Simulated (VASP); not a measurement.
# Ga2AsP (P3m1) in VASP: settings compared

Ga2AsP is run at these levels: PBE, PBEsol, r2SCAN; tasks: single point.

Program: VASP 6.6.1. These are calculated values, not measurements. Logs are shortened: lines on timing, memory, paths and dates and some standing lists are left out, and cuts for length are marked.

## 1. The cell of the first run

Symmetry: P3m1, No. 156, trigonal system. The conventional cell has a = 3.918 Å, b = 3.918 Å, c = 6.459 Å, α = 90.00°, β = 90.00°, γ = 120.00°. P (site symmetry 3m) has 4 Ga at 2.37 to 2.39 Å within 3.1 Å. As (site symmetry 3m) has 4 Ga at 2.42 to 2.46 Å within 3.2 Å. Ga (site symmetry 3m) has 1 P at 2.37 Å and 3 As at 2.42 Å within 3.1 Å. Ga (site symmetry 3m) has 3 P at 2.39 Å and 1 As at 2.46 Å within 3.2 Å.

## 2. Single point, PBE

Contents of INCAR:

```
PREC = Accurate ; ENCUT = 500
EDIFF = 1E-6 ; ISMEAR = 0
SIGMA = 0.01 ; LREAL = False
LASPH = True ; NELM = 120
ALGO = Normal ; ISIF = 2
LWAVE = False ; LCHARG = False
GGA = PE ; NBANDS = 26
GGA_COMPAT = False
```

Contents of KPOINTS:

```
regular mesh
0
Gamma
  6 6 2
```

Contents of POSCAR:

```
Ga2AsP
1.0
    3.9183897683      0.0000000000      0.0000000000
   -1.9591948842      3.3934250813      0.0000000000
    0.0000000000      0.0000000000      6.4588142349
P As Ga
1 1 2
Direct
    0.6666666667      0.3333333333     -0.0001326269
    0.3333333333      0.6666666667      0.4988408438
    0.6666666667      0.3333333333      0.6329185597
    0.3333333333      0.6666666667      0.1183732232
```

Potentials or basis: VASP PAW PBE potentials, release 64 (P, As, Ga_d).

On the command line:

```console
> cat potpaw_PBE.64/P/POTCAR potpaw_PBE.64/As/POTCAR potpaw_PBE.64/Ga_d/POTCAR > POTCAR
> mpirun -np 1 vasp_std > vasp.out
```

OUTCAR:

```text
PREC = Accurate
   ENCUT = 500
   EDIFF = 1E-6
   ISMEAR = 0
   LREAL = False
   LASPH = True
   NELM = 120
   ISIF = 2
   GGA = PE

 ion  position               nearest neighbor table
   1  0.667  0.333  1.000-   3 2.37   4 2.39   4 2.39   4 2.39
   2  0.333  0.667  0.499-   3 2.42   3 2.42   3 2.42   4 2.46
   3  0.667  0.333  0.633-   1 2.37   2 2.42   2 2.42   2 2.42
   4  0.333  0.667  0.118-   1 2.39   1 2.39   1 2.39   2 2.46

  LATTYP: Found a hexagonal cell.
 ALAT       =     3.9183897683
 C/A-ratio  =     1.6483337842

  Lattice vectors:

 A1 = (   3.9183897683,   0.0000000000,   0.0000000000)
 A2 = (  -1.9591948842,   3.3934250813,   0.0000000000)
 A3 = (   0.0000000000,   0.0000000000,   6.4588142349)

Analysis of symmetry for initial positions (statically):
=====================================================================
 Subroutine PRICEL returns:
 Original cell was already a primitive cell.

 Routine SETGRP: Setting up the symmetry group for a
 hexagonal supercell.

 Subroutine GETGRP returns: Found  6 space group operations
 (whereof  6 operations were pure point group operations)
 out of a pool of 24 trial point group operations.

The static configuration has the point symmetry C_3v.

Analysis of symmetry for dynamics (positions and initial velocities):
=====================================================================
 Subroutine PRICEL returns:
 Original cell was already a primitive cell.

 Routine SETGRP: Setting up the symmetry group for a
 hexagonal supercell.

 Subroutine GETGRP returns: Found  6 space group operations
 (whereof  6 operations were pure point group operations)
 out of a pool of 24 trial point group operations.

The dynamic configuration has the point symmetry C_3v.

 Subroutine INISYM returns: Found  6 space group operations
 (whereof  6 operations are pure point group operations),
 and found     1 'primitive' translations

----------------------------------------------------------------------------------------

                                     Primitive cell

  volume of cell :      85.8813

  direct lattice vectors                    reciprocal lattice vectors
     3.918389768  0.000000000  0.000000000     0.255206873  0.147343757  0.000000000
    -1.959194884  3.393425081  0.000000000     0.000000000  0.294687514  0.000000000
     0.000000000  0.000000000  6.458814235     0.000000000  0.000000000  0.154827181

  length of vectors
     3.918389768  3.918389768  6.458814235     0.294687514  0.294687514  0.154827181

  position of ions in fractional coordinates (direct lattice)
     0.666666667  0.333333333  0.999867373
     0.333333333  0.666666667  0.498840844
     0.666666667  0.333333333  0.632918560
     0.333333333  0.666666667  0.118373223

  ion indices of the primitive-cell ions
   primitive index   ion index
                 1           1
                 2           2
                 3           3
                 4           4

----------------------------------------------------------------------------------------

 KPOINTS: regular mesh

Automatic generation of k-mesh.
 Grid dimensions read from file:
 generate k-points for:    6    6    2

 Generating k-lattice:

  Cartesian coordinates                     Fractional coordinates (reciprocal lattice)
     0.042534479  0.024557293  0.000000000     0.166666667  0.000000000  0.000000000
     0.000000000  0.049114586  0.000000000     0.000000000  0.166666667  0.000000000
     0.000000000  0.000000000  0.077413590     0.000000000  0.000000000  0.500000000

  Length of vectors
     0.049114586  0.049114586  0.077413590

  Shift w.r.t. Gamma in fractional coordinates (k-lattice)
     0.000000000  0.000000000  0.000000000

 Subroutine IBZKPT returns following result:
 ===========================================

 Found     14 irreducible k-points:

 Following reciprocal coordinates:
            Coordinates               Weight
  0.000000  0.000000  0.000000      1.000000
  0.166667  0.000000  0.000000      6.000000
  0.333333  0.000000  0.000000      6.000000
  0.500000  0.000000  0.000000      3.000000
  0.166667  0.166667  0.000000      6.000000
  0.333333  0.166667  0.000000     12.000000
  0.333333  0.333333  0.000000      2.000000
  0.000000  0.000000  0.500000      1.000000
  0.166667  0.000000  0.500000      6.000000
  0.333333  0.000000  0.500000      6.000000
  0.500000  0.000000  0.500000      3.000000
  0.166667  0.166667  0.500000      6.000000
  0.333333  0.166667  0.500000     12.000000
  0.333333  0.333333  0.500000      2.000000
   k-points           NKPTS =     14   k-points in BZ     NKDIM =     14   number of bands    NBANDS=     26
   number of dos      NEDOS =    301   number of ions     NIONS =      4
   total plane-waves  NPLWV =  43200
   dimension x,y,z NGX =    30 NGY =   30 NGZ =   48
   dimension x,y,z NGXF=    60 NGYF=   60 NGZF=   96
   ions per type =               1   1   2
   NGX,Y,Z   is equivalent  to a cutoff of  12.73, 12.73, 12.35 a.u.
   NGXF,Y,Z  is equivalent  to a cutoff of  25.46, 25.46, 24.71 a.u.
 SYSTEM =  unknown system
   PREC   = accura    normal or accurate (medium, high low for compatibility)
   ISTART =      0    job   : 0-new  1-cont  2-samecut
   ICHARG =      2    charge: 1-file 2-atom 10-const
   ISPIN  =      1    spin polarized calculation?
   LNONCOLLINEAR =      F non collinear calculations
   LSORBIT =      F    spin-orbit coupling
   LASPH  =      T    aspherical Exc in radial PAW
   ENCUT  =  500.0 eV  36.75 Ry    6.06 a.u.   7.14  7.14 11.78*2*pi/ulx,y,z
   NELM   =    120;   NELMIN=  2; NELMDL= -5     # of ELM steps
   EDIFF  = 0.1E-05   stopping-criterion for ELM
   LREAL  =      F    real-space projection
[... 7 lines left out ...]
   TEBEG  =    0.0;   TEEND  =   0.0 temperature during run
   PSTRESS=    0.0 pullay stress
   NELECT =      36.0000    total number of electrons
   NUPDOWN=      -1.0000    fix difference up-down
   EMIN   =  10.00;   EMAX   =-10.00  energy-range for DOS
   EFERMI =   0.00;   METHOD = LEGACY
   ISMEAR =     0;   SIGMA  =   0.01  broadening in eV -4-tet -1-fermi 0-gaus
   EFERMI_NEDOS =   21; number of points for ismear=-14 and -15
   IALGO  =     38    algorithm
   IMIX   =      4    mixing-type and parameters
     AMIX     =   0.40;   BMIX     =  1.00
     AMIX_MAG =   1.60;   BMIX_MAG =  1.00
  volume/ion in A,a.u.               =      21.47       144.89
  Fermi-wavevector in a.u.,A,eV,Ry     =   1.225207  2.315305 20.424140  1.501132
  Thomas-Fermi vector in A             =   2.360253
   LORBIT       =      0    0 simple, 1 ext, 2 COOP (PROOUT), +10 PAW based schemes
   GGA     = PE    functional components
   LHFCALC =     F    Hartree Fock is set to
   AEXX    =    0.0000 exact exchange contribution
   IVDW    =     0    specifies the selected vdW correction
   LEPSILON=     F    determine dielectric tensor
   LRPA    =     F    only Hartree local field effects (RPA)
 non-spin polarized calculation
 Gauss-broadening in eV      SIGMA  =   0.01
  energy-cutoff  :      500.00
  volume of cell :       85.88
 maximum number of plane-waves:      2208
 NGX is ok and might be reduce to    30
   NGX = 15   NGY = 15   NGZ = 23

 number of electron      36.0000020 magnetization

 Free energy of the ion-electron system (eV)
  ---------------------------------------------------
  ext. energy  EPLUGINS =         0.00000000
  ---------------------------------------------------
  free energy    TOTEN  =       -17.28437339 eV

  energy without entropy =      -17.28437339  energy(sigma->0) =      -17.28437339

 E-fermi :   4.4853     XC(G=0):  -9.6884

 val. band max:        4.4287437901   @ k =   0.0000   0.0000   0.0000
 cond. band min:       5.3103791485   @ k =   0.0000   0.0000   0.0000
 fundamental gap:      0.8816353583
 Fermi energy:         4.4853459197

 k-point     1 :       0.0000    0.0000    0.0000
  band No.  band energies     occupation
      1     -10.5673      2.00000
      2     -10.5037      2.00000
      3     -10.5037      2.00000
      4     -10.4323      2.00000
      5     -10.4323      2.00000
      6     -10.4022      2.00000
[... 18 lines left out ...]
     25       9.8185      0.00000
     26      12.1411      0.00000

 k-point     2 :       0.1667    0.0000    0.0000
  band No.  band energies     occupation
      1     -10.5699      2.00000
      2     -10.5137      2.00000
      3     -10.4962      2.00000
      4     -10.4362      2.00000
      5     -10.4308      2.00000
      6     -10.4023      2.00000
[... 18 lines left out ...]
     25      10.7936      0.00000
     26      10.8778      0.00000

 k-point     3 :       0.3333    0.0000    0.0000
  band No.  band energies     occupation
      1     -10.5830      2.00000
      2     -10.5281      2.00000
      3     -10.4839      2.00000
      4     -10.4431      2.00000
      5     -10.4249      2.00000
      6     -10.4154      2.00000
[... 18 lines left out ...]
     25      11.7447      0.00000
     26      12.6913      0.00000

 k-point     4 :       0.5000    0.0000    0.0000
  band No.  band energies     occupation
      1     -10.5920      2.00000
      2     -10.5347      2.00000
      3     -10.4795      2.00000
      4     -10.4466      2.00000
      5     -10.4207      2.00000
      6     -10.4202      2.00000
[... 18 lines left out ...]
     25      12.3610      0.00000
     26      13.5093      0.00000
[... 206 lines left out ...]
      1     -10.5720      2.00000
      2     -10.5241      2.00000
      3     -10.4868      2.00000
      4     -10.4435      2.00000
      5     -10.4291      2.00000
      6     -10.4120      2.00000
[... 18 lines left out ...]
     25      10.7241      0.00000
     26      11.0110      0.00000

 k-point    13 :       0.3333    0.1667    0.5000
  band No.  band energies     occupation
      1     -10.5838      2.00000
      2     -10.5317      2.00000
      3     -10.4810      2.00000
      4     -10.4451      2.00000
      5     -10.4263      2.00000
      6     -10.4174      2.00000
[... 18 lines left out ...]
     25      11.5423      0.00000
     26      12.3031      0.00000

 k-point    14 :       0.3333    0.3333    0.5000
  band No.  band energies     occupation
      1     -10.5830      2.00000
      2     -10.5345      2.00000
      3     -10.4820      2.00000
      4     -10.4375      2.00000
      5     -10.4312      2.00000
      6     -10.4182      2.00000
[... 18 lines left out ...]
     25      12.0126      0.00000
     26      12.0786      0.00000

------------------------ aborting loop because EDIFF is reached ----------------------------------------

  FORCE on cell =-STRESS in cart. coord.  units (eV):
  Direction    XX          YY          ZZ          XY          YZ          ZX
  --------------------------------------------------------------------------------------
  -------------------------------------------------------------------------------------
  Total        1.4454864      1.4454864      1.3635019     -0.0000000     -0.0000000     -0.0000000
  in kB       26.9665826     26.9665826     25.4371026     -0.0000000     -0.0000000     -0.0000000
  external PRESSURE =      26.4567560 kB  Pullay stress =       0.0000000 kB

 VOLUME and BASIS-vectors are now :
 -----------------------------------------------------------------------------
  energy-cutoff  :      500.00
  volume of cell :       85.88
      direct lattice vectors                 reciprocal lattice vectors
     3.918389768  0.000000000  0.000000000     0.255206873  0.147343757  0.000000000
    -1.959194884  3.393425081  0.000000000     0.000000000  0.294687514  0.000000000
     0.000000000  0.000000000  6.458814235     0.000000000  0.000000000  0.154827181

 POSITION                                       TOTAL-FORCE (eV/Angst)
 -----------------------------------------------------------------------------------
      1.95919      1.13114      6.45796         0.000000      0.000000      0.030536
     -0.00000      2.26228      3.22192         0.000000     -0.000000     -0.040229
      1.95919      1.13114      4.08790        -0.000000      0.000000      0.054980
     -0.00000      2.26228      0.76455        -0.000000      0.000000     -0.045288
 -----------------------------------------------------------------------------------
    total drift:                                0.000000     -0.000000     -0.000049

  FREE ENERGIE OF THE ION-ELECTRON SYSTEM (eV)
  ---------------------------------------------------
  free  energy   TOTEN  =       -17.2843733900 eV

  energy  without entropy=      -17.2843733900  energy(sigma->0) =      -17.28437339
```

It took 57 s on 1 thread of Intel Xeon (Emerald Rapids), shared host; peak memory 0.2 GiB.

Results:

- Free energy: -17.2844 eV
- Pressure: 2.6 GPa
- Largest force: 0.055 eV/Å
- Band gap on the k mesh: 0.88 eV

Forces on the atoms (eV/Å):
```
P    0.000  0.000  0.031
As   0.000  0.000 -0.040
Ga   0.000  0.000  0.055
Ga   0.000  0.000 -0.045
```

Levels at points of the mesh, in eV from the valence-band top:
```tsv
k point	band 14	band 15	band 16	band 17	band 18	band 19	band 20	band 21	band 22	band 23
(0.00, 0.00, 0.00)	-1.41	-1.41	-0.29	0.00	0.00	0.88	1.09	3.45	3.45	3.89
(0.50, 0.00, 0.00)	-5.84	-4.25	-2.86	-2.54	-1.26	1.31	2.51	3.71	4.49	5.62
(0.00, 0.00, 0.50)	-4.10	-1.11	-1.11	-0.47	-0.47	1.45	1.95	4.03	4.03	4.51
(0.50, 0.00, 0.50)	-6.73	-2.42	-2.42	-2.15	-1.95	1.27	1.50	2.73	3.08	6.61
```

Caveat: the k points lie up to 0.49 Å⁻¹ apart.

(Part 1 of 2 ends here.)
